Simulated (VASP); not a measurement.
# AcI2 (Fm-3m) in VASP: a series of runs, part 2 of 3

VASP 6.6.1.

### Step 3. Single point, PBEsol (46.21 Å³/atom)

This run uses another cell than the first one, of 46.21 Å³/atom.

The input, INCAR:

```
SYSTEM = AcI2
PREC = Accurate
ENCUT = 520
EDIFF = 1E-7
ISMEAR = 0
SIGMA = 0.05
LREAL = .FALSE.
LASPH = .TRUE.
NELM = 100
ALGO = Normal
ISIF = 2
LWAVE = .FALSE.
LCHARG = .FALSE.
GGA = PS
NBANDS = 20
```

The input, KPOINTS:

```
Automatic mesh
0
G
  8 8 8
  0 0 0
```

The input, POSCAR:

```
AcI2
1.0
    0.0000000000      4.1077294989      4.1077294989
    4.1077294989      0.0000000000      4.1077294989
    4.1077294989      4.1077294989      0.0000000000
Ac I
1 2
Direct
    0.0000000000      0.0000000000      0.0000000000
    0.2500000000      0.2500000000      0.2500000000
    0.7500000000      0.7500000000      0.7500000000
```

Potentials or basis: VASP PAW PBE potentials, release 64 (Ac, I).

The run is started by

```bash
$ cat potpaw_PBE.64/Ac/POTCAR potpaw_PBE.64/I/POTCAR > POTCAR
$ mpirun -np 1 vasp_std > vasp.out
```

OUTCAR:

```text
SYSTEM = AcI2
   PREC = Accurate
   ENCUT = 520
   EDIFF = 1E-7
   ISMEAR = 0
   LREAL = .FALSE.
   LASPH = .TRUE.
   NELM = 100
   ISIF = 2
   GGA = PS

 ion  position               nearest neighbor table
   1  0.000  0.000  0.000-   2 3.56   3 3.56   3 3.56   3 3.56   3 3.56   2 3.56   2 3.56   2 3.56

   2  0.250  0.250  0.250-   1 3.56   1 3.56   1 3.56   1 3.56
   3  0.750  0.750  0.750-   1 3.56   1 3.56   1 3.56   1 3.56

  LATTYP: Found a face centered cubic cell.
 ALAT       =     8.2154589978

  Lattice vectors:

 A1 = (   0.0000000000,   4.1077294989,   4.1077294989)
 A2 = (   4.1077294989,   0.0000000000,   4.1077294989)
 A3 = (   4.1077294989,   4.1077294989,   0.0000000000)

Analysis of symmetry for initial positions (statically):
=====================================================================
 Subroutine PRICEL returns:
 Original cell was already a primitive cell.

 Routine SETGRP: Setting up the symmetry group for a
 face centered cubic supercell.

 Subroutine GETGRP returns: Found 48 space group operations
 (whereof 48 operations were pure point group operations)
 out of a pool of 48 trial point group operations.

The static configuration has the point symmetry O_h .

Analysis of symmetry for dynamics (positions and initial velocities):
=====================================================================
 Subroutine PRICEL returns:
 Original cell was already a primitive cell.

 Routine SETGRP: Setting up the symmetry group for a
 face centered cubic supercell.

 Subroutine GETGRP returns: Found 48 space group operations
 (whereof 48 operations were pure point group operations)
 out of a pool of 48 trial point group operations.

The dynamic configuration has the point symmetry O_h .

 Subroutine INISYM returns: Found 48 space group operations
 (whereof 48 operations are pure point group operations),
 and found     1 'primitive' translations

----------------------------------------------------------------------------------------

                                     Primitive cell

  volume of cell :     138.6231

  direct lattice vectors                    reciprocal lattice vectors
     0.000000000  4.107729499  4.107729499    -0.121721744  0.121721744  0.121721744
     4.107729499  0.000000000  4.107729499     0.121721744 -0.121721744  0.121721744
     4.107729499  4.107729499  0.000000000     0.121721744  0.121721744 -0.121721744

  length of vectors
     5.809206768  5.809206768  5.809206768     0.210828246  0.210828246  0.210828246

  position of ions in fractional coordinates (direct lattice)
     0.000000000  0.000000000  0.000000000
     0.250000000  0.250000000  0.250000000
     0.750000000  0.750000000  0.750000000

  ion indices of the primitive-cell ions
   primitive index   ion index
                 1           1
                 2           2
                 3           3

----------------------------------------------------------------------------------------

 KPOINTS: Automatic mesh

Automatic generation of k-mesh.
 Grid dimensions read from file:
 generate k-points for:    8    8    8

 Generating k-lattice:

  Cartesian coordinates                     Fractional coordinates (reciprocal lattice)
    -0.015215218  0.015215218  0.015215218     0.125000000  0.000000000  0.000000000
     0.015215218 -0.015215218  0.015215218     0.000000000  0.125000000  0.000000000
     0.015215218  0.015215218 -0.015215218     0.000000000  0.000000000  0.125000000

  Length of vectors
     0.026353531  0.026353531  0.026353531

  Shift w.r.t. Gamma in fractional coordinates (k-lattice)
     0.000000000  0.000000000  0.000000000

 Subroutine IBZKPT returns following result:
 ===========================================

 Found     29 irreducible k-points:

 Following reciprocal coordinates:
            Coordinates               Weight
  0.000000  0.000000  0.000000      1.000000
  0.125000  0.000000  0.000000      8.000000
  0.250000  0.000000  0.000000      8.000000
  0.375000  0.000000  0.000000      8.000000
  0.500000  0.000000  0.000000      4.000000
  0.125000  0.125000  0.000000      6.000000
[... 16 lines left out ...]
  0.500000  0.250000  0.125000     48.000000
 -0.375000  0.250000  0.125000     24.000000
 [... further k-points ...]
   k-points           NKPTS =     29   k-points in BZ     NKDIM =     29   number of bands    NBANDS=     20
   number of dos      NEDOS =    301   number of ions     NIONS =      3
   total plane-waves  NPLWV = 110592
   dimension x,y,z NGX =    48 NGY =   48 NGZ =   48
   dimension x,y,z NGXF=    96 NGYF=   96 NGZF=   96
   ions per type =               1   2
   NGX,Y,Z   is equivalent  to a cutoff of  13.74, 13.74, 13.74 a.u.
   NGXF,Y,Z  is equivalent  to a cutoff of  27.47, 27.47, 27.47 a.u.
 SYSTEM =  AcI2
   PREC   = accura    normal or accurate (medium, high low for compatibility)
   ISTART =      0    job   : 0-new  1-cont  2-samecut
   ICHARG =      2    charge: 1-file 2-atom 10-const
   ISPIN  =      1    spin polarized calculation?
   LNONCOLLINEAR =      F non collinear calculations
   LSORBIT =      F    spin-orbit coupling
   LASPH  =      T    aspherical Exc in radial PAW
   ENCUT  =  520.0 eV  38.22 Ry    6.18 a.u.  10.80 10.80 10.80*2*pi/ulx,y,z
   NELM   =    100;   NELMIN=  2; NELMDL= -5     # of ELM steps
   EDIFF  = 0.1E-06   stopping-criterion for ELM
   LREAL  =      F    real-space projection
   EDIFFG = 0.1E-05   stopping-criterion for IOM
   NSW    =      0    number of steps for IOM
   IBRION =     -1    ionic relax: 0-MD 1-quasi-New 2-CG
   NFREE  =      0    steps in history (QN), initial steepest desc. (CG)
   ISIF   =      2    stress and relaxation
   ISYM   =      2    0-nonsym 1-usesym 2-fastsym
   POTIM  = 0.5000    time-step for ionic-motion
   TEBEG  =    0.0;   TEEND  =   0.0 temperature during run
   PSTRESS=    0.0 pullay stress
   NELECT =      25.0000    total number of electrons
   NUPDOWN=      -1.0000    fix difference up-down
   EMIN   =  10.00;   EMAX   =-10.00  energy-range for DOS
   EFERMI =   0.00;   METHOD = LEGACY
   ISMEAR =     0;   SIGMA  =   0.05  broadening in eV -4-tet -1-fermi 0-gaus
   EFERMI_NEDOS =   21; number of points for ismear=-14 and -15
   IALGO  =     38    algorithm
   IMIX   =      4    mixing-type and parameters
     AMIX     =   0.40;   BMIX     =  1.00
     AMIX_MAG =   1.60;   BMIX_MAG =  1.00
  volume/ion in A,a.u.               =      46.21       311.82
  Fermi-wavevector in a.u.,A,eV,Ry     =   0.924932  1.747867 11.639766  0.855499
  Thomas-Fermi vector in A             =   2.050731
   LORBIT       =      0    0 simple, 1 ext, 2 COOP (PROOUT), +10 PAW based schemes
   GGA     = PS    functional components
   LHFCALC =     F    Hartree Fock is set to
   AEXX    =    0.0000 exact exchange contribution
   IVDW    =     0    specifies the selected vdW correction
   LEPSILON=     F    determine dielectric tensor
   LRPA    =     F    only Hartree local field effects (RPA)
 non-spin polarized calculation
 Gauss-broadening in eV      SIGMA  =   0.05
  energy-cutoff  :      520.00
  volume of cell :      138.62
 maximum number of plane-waves:      3750
 NGX is ok and might be reduce to    48
   NGX = 21   NGY = 21   NGZ = 21

 number of electron      24.9999999 magnetization

 Free energy of the ion-electron system (eV)
  ---------------------------------------------------
  ext. energy  EPLUGINS =         0.00000000
  ---------------------------------------------------
  free energy    TOTEN  =       -11.41078506 eV

  energy without entropy =      -11.40578911  energy(sigma->0) =      -11.40828709

 E-fermi :   5.6937     XC(G=0):  -8.2997

 val. band max:        5.6817505969   @ k =  -0.3750   0.3750   0.1250
 cond. band min:       5.7028901037   @ k =   0.1250   0.0000   0.0000
 fundamental gap:      0.0211395068
 Fermi energy:         5.6936767708

 k-point     1 :       0.0000    0.0000    0.0000
  band No.  band energies     occupation
      1     -31.8576      2.00000
      2     -11.4957      2.00000
      3     -11.4957      2.00000
      4     -11.4957      2.00000
      5      -9.3669      2.00000
      6      -8.6268      2.00000
[... 12 lines left out ...]
     19       8.7720      0.00000
     20       8.7723      0.00000
[... 507 lines left out ...]
 k-point    24 :      -0.3750    0.2500    0.1250
  band No.  band energies     occupation
      1     -31.8569      2.00000
      2     -11.6423      2.00000
      3     -11.5616      2.00000
      4     -11.5109      2.00000
      5      -8.9191      2.00000
      6      -8.7761      2.00000
[... 12 lines left out ...]
     19       8.0876      0.00000
     20       8.2873      0.00000

 [... further k-points ...]
[... 5 lines left out ...]
  --------------------------------------------------------------------------------------
  -------------------------------------------------------------------------------------
  Total       -2.8286417     -2.8286417     -2.8286417      0.0000000     -0.0000000      0.0000000
  in kB      -32.6928676    -32.6928676    -32.6928676      0.0000000     -0.0000000      0.0000000
  external PRESSURE =     -32.6928676 kB  Pullay stress =       0.0000000 kB

 VOLUME and BASIS-vectors are now :
 -----------------------------------------------------------------------------
  energy-cutoff  :      520.00
  volume of cell :      138.62
      direct lattice vectors                 reciprocal lattice vectors
     0.000000000  4.107729499  4.107729499    -0.121721744  0.121721744  0.121721744
     4.107729499  0.000000000  4.107729499     0.121721744 -0.121721744  0.121721744
     4.107729499  4.107729499  0.000000000     0.121721744  0.121721744 -0.121721744

 POSITION                                       TOTAL-FORCE (eV/Angst)
 -----------------------------------------------------------------------------------
      0.00000      0.00000      0.00000        -0.000000      0.000000     -0.000000
      2.05386      2.05386      2.05386        -0.000000     -0.000000      0.000000
      6.16159      6.16159      6.16159         0.000000     -0.000000     -0.000000
 -----------------------------------------------------------------------------------
    total drift:                               -0.000000     -0.000000     -0.000000

  FREE ENERGIE OF THE ION-ELECTRON SYSTEM (eV)
  ---------------------------------------------------
  free  energy   TOTEN  =       -11.4107850638 eV

  energy  without entropy=      -11.4057891123  energy(sigma->0) =      -11.40828709
```

OSZICAR:

```text
N       E                     dE             d eps       ncg     rms          rms(c)
DAV:   1     0.212088162051E+03    0.21209E+03   -0.89884E+03  1160   0.101E+03
DAV:   2     0.126078774071E+02   -0.19948E+03   -0.19567E+03  1480   0.229E+02
DAV:   3    -0.999154926957E+01   -0.22599E+02   -0.22436E+02  1656   0.839E+01
DAV:   4    -0.114387036454E+02   -0.14472E+01   -0.14314E+01  2248   0.205E+01
DAV:   5    -0.114558341303E+02   -0.17130E-01   -0.17026E-01  1728   0.190E+00    0.848E+00
DAV:   6    -0.114146211034E+02    0.41213E-01   -0.99591E-02  1744   0.143E+00    0.528E+00
DAV:   7    -0.114116471984E+02    0.29739E-02   -0.99485E-02  1840   0.155E+00    0.481E-01
DAV:   8    -0.114106020759E+02    0.10451E-02   -0.14967E-02  1652   0.608E-01    0.785E-02
DAV:   9    -0.114107221008E+02   -0.12002E-03   -0.69454E-04  1732   0.170E-01    0.475E-02
DAV:  10    -0.114107708755E+02   -0.48775E-04   -0.79378E-05  1852   0.499E-02    0.149E-02
DAV:  11    -0.114107814054E+02   -0.10530E-04   -0.26643E-05  1588   0.222E-02    0.115E-02
DAV:  12    -0.114107845685E+02   -0.31631E-05   -0.11957E-05  1616   0.163E-02    0.292E-03
DAV:  13    -0.114107847688E+02   -0.20035E-06   -0.90628E-07  1968   0.471E-03    0.380E-03
DAV:  14    -0.114107848848E+02   -0.11603E-06   -0.20138E-07  1664   0.227E-03    0.169E-03
DAV:  15    -0.114107850316E+02   -0.14678E-06   -0.53074E-08  1048   0.134E-03    0.486E-04
DAV:  16    -0.114107850638E+02   -0.32231E-07   -0.22087E-08   928   0.119E-03
   1 F= -.11410785E+02 E0= -.11408287E+02  d E =-.499595E-02
```

stdout:

```text
POSCAR found type information on POSCAR AcI
 POSCAR found :  2 types and       3 ions
 scaLAPACK will be used
 -----------------------------------------------------------------------------
|                                                                             |
|                                                                             |
|     You enforced a specific xc type in the INCAR file but a different       |
|     I HOPE YOU KNOW WHAT YOU ARE DOING!                                     |
|                                                                             |
 -----------------------------------------------------------------------------

 LDA part: xc-table for (Slater+PW92), standard interpolation
 POSCAR, INCAR and KPOINTS ok, starting setup
 FFT: planning ... GRIDC
 FFT: planning ... GRID_SOFT
 FFT: planning ... GRID
 WAVECAR not read
 entering main loop
```

Wall time 1.7 min (1 thread of Intel Xeon 6975P-C (Granite Rapids), shared host); peak memory 0.37 GiB.

Results:

```yaml
Free_energy: -11.4108 eV
Pressure: -3.3 GPa
Band_gap_on_the_k_mesh: zero (an odd number of electrons rules out a gap without spin polarisation)
```

Caveat: the cell stands under tension; the PAW data sets were made with another functional, which shifts forces and pressure a little; spin-orbit coupling is left out, which moves the levels of the heavy elements; an odd number of electrons without spin polarisation forces a metal; a magnetic or distorted state may lie lower.

(Part 2 of 3 ends here.)

The gap in the log of VASP goes by the Fermi energy; the results here count the filled bands.